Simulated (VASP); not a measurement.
# Pt (Fm-3m) in VASP: further runs

Pt is run at these levels: r2SCAN; tasks: single point.

All numbers are computed with VASP 6.6.1; they aren't measurements. Logs are shortened: lines on timing, memory, paths and dates and some standing lists are left out, and cuts for length are marked.

## (1) The cell of the first run

It takes space group Fm-3m (No. 225, cubic). The conventional cell has a = 3.860 Å, b = 3.860 Å, c = 3.860 Å, α = 90.00°, β = 90.00°, γ = 90.00°. Within 3.6 Å of Pt (site symmetry m-3m) lie 12 Pt at 2.73 Å.

## (2) Single point, r2SCAN

Contents of POSCAR:

```
Pt
1.0
    0.0000000000      1.9299813626      1.9299813626
    1.9299813626      0.0000000000      1.9299813626
    1.9299813626      1.9299813626      0.0000000000
Pt
1
Direct
    0.0000000000      0.0000000000      0.0000000000
```

Contents of INCAR.step1:

```
ALGO = Normal
EDIFF = 1E-5
ENCUT = 550
GGA = PE
GGA_COMPAT = False
ISMEAR = -1
LASPH = True
LCHARG = False
LREAL = False
LWAVE = True
NBANDS = 11
NELM = 120
PREC = Accurate
SIGMA = 0.05
```

Contents of INCAR.step2:

```
ALGO = Normal
EDIFF = 1E-6
ENCUT = 550
GGA_COMPAT = False
ISIF = 2
ISMEAR = -1
ISTART = 1
LASPH = True
LCHARG = True
LELF = True
LMIXTAU = True
LREAL = False
LVHAR = True
LWAVE = False
METAGGA = R2SCAN
NBANDS = 11
NELM = 120
PREC = Accurate
SIGMA = 0.05
```

Contents of KPOINTS:

```
k-points
0
Gamma
  10 10 10
```

Potentials or basis: VASP PAW PBE potentials, release 64 (Pt).

On the command line:

```bash
> cat potpaw_PBE.64/Pt/POTCAR > POTCAR
> cp INCAR.step1 INCAR
> mpirun -np 1 vasp_std > vasp.out
> cp INCAR.step2 INCAR
> mpirun -np 1 vasp_std > vasp.out
```

OUTCAR:

```text
EDIFF = 1E-6
   ENCUT = 550
   ISIF = 2
   ISMEAR = -1
   ISTART = 1
   LASPH = True
   LREAL = False
   METAGGA = R2SCAN
   NELM = 120
   PREC = Accurate

 ion  position               nearest neighbor table
   1  0.000  0.000  0.000-

  LATTYP: Found a face centered cubic cell.
 ALAT       =     3.8599627252

  Lattice vectors:

 A1 = (   0.0000000000,   1.9299813626,   1.9299813626)
 A2 = (   1.9299813626,   0.0000000000,   1.9299813626)
 A3 = (   1.9299813626,   1.9299813626,   0.0000000000)

Analysis of symmetry for initial positions (statically):
=====================================================================
 Subroutine PRICEL returns:
 Original cell was already a primitive cell.

 Routine SETGRP: Setting up the symmetry group for a
 face centered cubic supercell.

 Subroutine GETGRP returns: Found 48 space group operations
 (whereof 48 operations were pure point group operations)
 out of a pool of 48 trial point group operations.

The static configuration has the point symmetry O_h .

Analysis of symmetry for dynamics (positions and initial velocities):
=====================================================================
 Subroutine PRICEL returns:
 Original cell was already a primitive cell.

 Routine SETGRP: Setting up the symmetry group for a
 face centered cubic supercell.

 Subroutine GETGRP returns: Found 48 space group operations
 (whereof 48 operations were pure point group operations)
 out of a pool of 48 trial point group operations.

The dynamic configuration has the point symmetry O_h .

 Subroutine INISYM returns: Found 48 space group operations
 (whereof 48 operations are pure point group operations),
 and found     1 'primitive' translations

----------------------------------------------------------------------------------------

                                     Primitive cell

  volume of cell :      14.3777

  direct lattice vectors                    reciprocal lattice vectors
     0.000000000  1.929981363  1.929981363    -0.259069859  0.259069859  0.259069859
     1.929981363  0.000000000  1.929981363     0.259069859 -0.259069859  0.259069859
     1.929981363  1.929981363  0.000000000     0.259069859  0.259069859 -0.259069859

  length of vectors
     2.729405818  2.729405818  2.729405818     0.448722159  0.448722159  0.448722159

  position of ions in fractional coordinates (direct lattice)
     0.000000000  0.000000000  0.000000000

  ion indices of the primitive-cell ions
   primitive index   ion index
                 1           1

----------------------------------------------------------------------------------------

 KPOINTS: k-points

Automatic generation of k-mesh.
 Grid dimensions read from file:
 generate k-points for:   10   10   10

 Generating k-lattice:

  Cartesian coordinates                     Fractional coordinates (reciprocal lattice)
    -0.025906986  0.025906986  0.025906986     0.100000000  0.000000000  0.000000000
     0.025906986 -0.025906986  0.025906986     0.000000000  0.100000000  0.000000000
     0.025906986  0.025906986 -0.025906986     0.000000000  0.000000000  0.100000000

  Length of vectors
     0.044872216  0.044872216  0.044872216

  Shift w.r.t. Gamma in fractional coordinates (k-lattice)
     0.000000000  0.000000000  0.000000000

 Subroutine IBZKPT returns following result:
 ===========================================

 Found     47 irreducible k-points:

 Following reciprocal coordinates:
            Coordinates               Weight
  0.000000  0.000000  0.000000      1.000000
  0.100000  0.000000  0.000000      8.000000
  0.200000  0.000000  0.000000      8.000000
  0.300000  0.000000  0.000000      8.000000
  0.400000  0.000000  0.000000      8.000000
  0.500000  0.000000  0.000000      4.000000
[... 16 lines left out ...]
  0.300000  0.300000  0.000000      6.000000
  0.400000  0.300000  0.000000     24.000000
 [... further k-points ...]
   k-points           NKPTS =     47   k-points in BZ     NKDIM =     47   number of bands    NBANDS=     11
   number of dos      NEDOS =    301   number of ions     NIONS =      1
   total plane-waves  NPLWV =  13824
   dimension x,y,z NGX =    24 NGY =   24 NGZ =   24
   dimension x,y,z NGXF=    48 NGYF=   48 NGZF=   48
   ions per type =               1
   NGX,Y,Z   is equivalent  to a cutoff of  14.62, 14.62, 14.62 a.u.
   NGXF,Y,Z  is equivalent  to a cutoff of  29.24, 29.24, 29.24 a.u.
 SYSTEM =  unknown system
   PREC   = accura    normal or accurate (medium, high low for compatibility)
   ISTART =      1    job   : 0-new  1-cont  2-samecut
   ICHARG =      0    charge: 1-file 2-atom 10-const
   ISPIN  =      1    spin polarized calculation?
   LNONCOLLINEAR =      F non collinear calculations
   LSORBIT =      F    spin-orbit coupling
   LASPH  =      T    aspherical Exc in radial PAW
   ENCUT  =  550.0 eV  40.42 Ry    6.36 a.u.   5.22  5.22  5.22*2*pi/ulx,y,z
   NELM   =    120;   NELMIN=  2; NELMDL=  0     # of ELM steps
   EDIFF  = 0.1E-05   stopping-criterion for ELM
   LREAL  =      F    real-space projection
   EDIFFG = 0.1E-04   stopping-criterion for IOM
   NSW    =      0    number of steps for IOM
   IBRION =     -1    ionic relax: 0-MD 1-quasi-New 2-CG
   NFREE  =      0    steps in history (QN), initial steepest desc. (CG)
   ISIF   =      2    stress and relaxation
   ISYM   =      2    0-nonsym 1-usesym 2-fastsym
   POTIM  = 0.5000    time-step for ionic-motion
   TEBEG  =    0.0;   TEEND  =   0.0 temperature during run
   PSTRESS=    0.0 pullay stress
   NELECT =      10.0000    total number of electrons
   NUPDOWN=      -1.0000    fix difference up-down
   EMIN   =  10.00;   EMAX   =-10.00  energy-range for DOS
   EFERMI =   0.00;   METHOD = LEGACY
   ISMEAR =    -1;   SIGMA  =   0.05  broadening in eV -4-tet -1-fermi 0-gaus
   EFERMI_NEDOS =   21; number of points for ismear=-14 and -15
   IALGO  =     38    algorithm
   IMIX   =      4    mixing-type and parameters
     AMIX     =   0.40;   BMIX     =  1.00
     AMIX_MAG =   1.60;   BMIX_MAG =  1.00
  volume/ion in A,a.u.               =      14.38        97.03
  Fermi-wavevector in a.u.,A,eV,Ry     =   1.450480  2.741010 28.625188  2.103892
  Thomas-Fermi vector in A             =   2.568087
   LORBIT       =      0    0 simple, 1 ext, 2 COOP (PROOUT), +10 PAW based schemes
   METAGGA = R2SCAN    functional components
   LHFCALC =     F    Hartree Fock is set to
   AEXX    =    0.0000 exact exchange contribution
   IVDW    =     0    specifies the selected vdW correction
   LEPSILON=     F    determine dielectric tensor
   LRPA    =     F    only Hartree local field effects (RPA)
 non-spin polarized calculation
  energy-cutoff  :      550.00
  volume of cell :       14.38
 maximum number of plane-waves:       444
 NGX is ok and might be reduce to    24

 number of electron      10.0000000 magnetization

 Free energy of the ion-electron system (eV)
  ---------------------------------------------------
  ext. energy  EPLUGINS =         0.00000000
  ---------------------------------------------------
  free energy    TOTEN  =       -51.43001901 eV

  energy without entropy =      -51.42026934  energy(sigma->0) =      -51.42514417

 E-fermi :  11.9749     XC(G=0): -14.9761

 val. band max:       11.9181458937   @ k =   0.5000   0.5000   0.0000
 cond. band min:      12.0019874677   @ k =   0.5000   0.0000   0.0000
 fundamental gap:      0.0838415740
 Fermi energy:        11.9748573905

 k-point     1 :       0.0000    0.0000    0.0000
  band No.  band energies     occupation
      1       0.8922      2.00000
      2       7.7302      2.00000
      3       7.7302      2.00000
      4       7.7302      2.00000
      5      10.0813      2.00000
      6      10.0813      2.00000
      7      27.2879      0.00000
      8      32.7458      0.00000
      9      32.7458      0.00000
     10      32.7458      0.00000
     11      38.7963      0.00000

 k-point     2 :       0.1000    0.0000    0.0000
  band No.  band energies     occupation
      1       1.3255      2.00000
      2       7.5413      2.00000
      3       7.8974      2.00000
      4       7.8974      2.00000
      5       9.9943      2.00000
      6       9.9943      2.00000
      7      27.9599      0.00000
      8      30.9445      0.00000
      9      33.4254      0.00000
     10      33.4254      0.00000
     11      40.4982      0.00000

 k-point     3 :       0.2000    0.0000    0.0000
  band No.  band energies     occupation
      1       2.4565      2.00000
      2       7.2689      2.00000
      3       8.1460      2.00000
      4       8.1460      2.00000
      5      10.0358      2.00000
      6      10.0358      2.00000
      7      27.9493      0.00000
      8      29.2414      0.00000
      9      35.2538      0.00000
     10      35.2538      0.00000
     11      37.8060      0.00000

 k-point     4 :       0.3000    0.0000    0.0000
  band No.  band energies     occupation
      1       3.5543      2.00000
      2       7.8254      2.00000
      3       8.0143      2.00000
      4       8.0143      2.00000
      5      10.7043      2.00000
      6      10.7043      2.00000
      7      24.5160      0.00000
      8      28.7748      0.00000
      9      35.8635      0.00000
     10      35.8635      0.00000
     11      37.8116      0.00000
[... 239 lines left out ...]
 k-point    22 :      -0.2000    0.2000    0.0000
  band No.  band energies     occupation
      1       4.5355      2.00000
      2       6.6675      2.00000
      3       7.7511      2.00000
      4       8.9918      2.00000
      5       9.2936      2.00000
      6      12.4164      0.00029
      7      25.7501      0.00000
      8      28.5627      0.00000
      9      31.5485      0.00000
     10      33.9466      0.00000
     11      37.8201      0.00000

 k-point    23 :       0.3000    0.3000    0.0000
  band No.  band energies     occupation
      1       4.3867      2.00000
      2       5.4826      2.00000
      3       8.9486      2.00000
      4      10.3122      2.00000
      5      10.3122      2.00000
      6      11.2282      2.00000
      7      28.6679      0.00000
      8      28.6679      0.00000
      9      29.9793      0.00000
     10      32.8026      0.00000
     11      33.6534      0.00000

 k-point    24 :       0.4000    0.3000    0.0000
  band No.  band energies     occupation
      1       4.6602      2.00000
      2       5.2800      2.00000
      3       9.0574      2.00000
      4      10.4776      2.00000
      5      11.8745      1.76324
      6      12.2250      0.01336
      7      24.9596      0.00000
      8      27.3669      0.00000
      9      28.0157      0.00000
     10      33.5053      0.00000
     11      35.6404      0.00000

 [... further k-points ...]

------------------------ aborting loop because EDIFF is reached ----------------------------------------

  FORCE on cell =-STRESS in cart. coord.  units (eV):
  Direction    XX          YY          ZZ          XY          YZ          ZX
  --------------------------------------------------------------------------------------
  -------------------------------------------------------------------------------------
  Total        1.8945290      1.8945290      1.8945290      0.0000000      0.0000000      0.0000000
  in kB      211.1166544    211.1166544    211.1166544      0.0000000      0.0000000      0.0000000
  external PRESSURE =     211.1166544 kB  Pullay stress =       0.0000000 kB

 VOLUME and BASIS-vectors are now :
 -----------------------------------------------------------------------------
  energy-cutoff  :      550.00
  volume of cell :       14.38
      direct lattice vectors                 reciprocal lattice vectors
     0.000000000  1.929981363  1.929981363    -0.259069859  0.259069859  0.259069859
     1.929981363  0.000000000  1.929981363     0.259069859 -0.259069859  0.259069859
     1.929981363  1.929981363  0.000000000     0.259069859  0.259069859 -0.259069859

 POSITION                                       TOTAL-FORCE (eV/Angst)
 -----------------------------------------------------------------------------------
      0.00000      0.00000      0.00000        -0.000000      0.000000      0.000000
 -----------------------------------------------------------------------------------
    total drift:                               -0.000000      0.000000      0.000000

  FREE ENERGIE OF THE ION-ELECTRON SYSTEM (eV)
  ---------------------------------------------------
  free  energy   TOTEN  =       -51.4300190060 eV

  energy  without entropy=      -51.4202693421  energy(sigma->0) =      -51.42514417
```

It took 60 s on 1 thread of Intel Xeon 8259CL, shared host; peak memory 0.15 GiB.

What came out:

```yaml
Free_energy: -51.4300 eV
Pressure: 21.1 GPa
Band_gap_on_the_k_mesh: zero (bands 5 and 6 overlap by 2.55 eV)
```

Levels at points of the mesh, in eV from the Fermi level:
```tsv
k point	band 2	band 3	band 4	band 5	band 6	band 7	band 8	band 9
(0.00, 0.00, 0.00)	-4.24	-4.24	-4.24	-1.89	-1.89	15.31	20.77	20.77
(0.50, 0.00, 0.00)	-4.35	-4.35	-0.52	0.03	0.03	6.55	14.97	20.30
(0.50, 0.50, 0.00)	-7.42	-0.06	0.57	0.57	1.84	9.89	12.17	12.17
```

Caveat: the cell stands under pressure; the PAW data sets were made with another functional, which shifts forces and pressure a little; spin-orbit coupling is left out, which moves the levels of the heavy elements.

## (3) Single point, r2SCAN

This run uses another cell than the first one, of 14.02 Å³/atom.

Contents of POSCAR:

```
Pt
1.0
    0.0000000000      1.9139322800      1.9139322800
    1.9139322800      0.0000000000      1.9139322800
    1.9139322800      1.9139322800      0.0000000000
Pt
1
Direct
    0.0000000000      0.0000000000      0.0000000000
```

Contents of INCAR.step1:

```
SYSTEM = Pt
ALGO     = Normal         ! electronic algorithm
EDIFF    = 1E-5           ! SCF threshold, eV
ENCUT    = 550            ! plane-wave cutoff, eV
GGA      = PE             ! functional
GGA_COMPAT= .False.      
ISMEAR   = -1             ! smearing method
LASPH    = .True.         ! aspherical terms in the spheres
LCHARG   = .False.        ! write CHGCAR
LREAL    = .False.        ! projectors in reciprocal space
LWAVE    = .True.         ! write WAVECAR
NBANDS   = 11             ! bands
NELM     = 120            ! most SCF steps
PREC     = Accurate       ! precision mode
SIGMA    = 0.05           ! smearing width, eV
```

Contents of INCAR.step2:

```
SYSTEM = Pt
ALGO     = Normal         ! electronic algorithm
EDIFF    = 1E-6           ! SCF threshold, eV
ENCUT    = 550            ! plane-wave cutoff, eV
GGA_COMPAT= .False.      
ISIF     = 2              ! what is computed and relaxed
ISMEAR   = -1             ! smearing method
ISTART   = 1            
LASPH    = .True.         ! aspherical terms in the spheres
LCHARG   = .False.        ! write CHGCAR
LMIXTAU  = .True.       
LREAL    = .False.        ! projectors in reciprocal space
LWAVE    = .False.        ! write WAVECAR
METAGGA  = R2SCAN         ! meta-GGA
NBANDS   = 11             ! bands
NELM     = 120            ! most SCF steps
PREC     = Accurate       ! precision mode
SIGMA    = 0.05           ! smearing width, eV
```

Contents of KPOINTS:

```
k-points
0
Gamma
  10 10 10
  0 0 0
```

Potentials or basis: VASP PAW PBE potentials, release 64 (Pt).

On the command line:

```bash
> cat potpaw_PBE.64/Pt/POTCAR > POTCAR
> cp INCAR.step1 INCAR
> mpirun -np 1 vasp_std > vasp.out
> cp INCAR.step2 INCAR
> mpirun -np 1 vasp_std > vasp.out
```

It took 56 s on 1 thread of Intel Xeon 8259CL, shared host; peak memory 0.15 GiB.

Results (log left out):

| Item | Value |
| --- | --- |
| Free energy | -51.3720 eV |
| Pressure | 31.3 GPa |
| Band gap on the k mesh | zero (bands 5 and 6 overlap by 2.66 eV) |

Levels at points of the mesh, in eV from the Fermi level:
```csv
k point,band 2,band 3,band 4,band 5,band 6,band 7,band 8,band 9
"(0.00, 0.00, 0.00)",-4.42,-4.42,-4.42,-1.97,-1.97,15.22,20.83,20.83
"(0.50, 0.00, 0.00)",-4.54,-4.54,-0.63,0.03,0.03,6.76,14.88,20.47
"(0.50, 0.50, 0.00)",-7.72,-0.05,0.60,0.60,1.80,10.20,12.26,12.26
```

Caveat: the cell stands under pressure; the PAW data sets were made with another functional, which shifts forces and pressure a little; spin-orbit coupling is left out, which moves the levels of the heavy elements.

(Part 1 of 2 ends here.)

The gap in the log of VASP goes by the Fermi energy; the results here count the filled bands.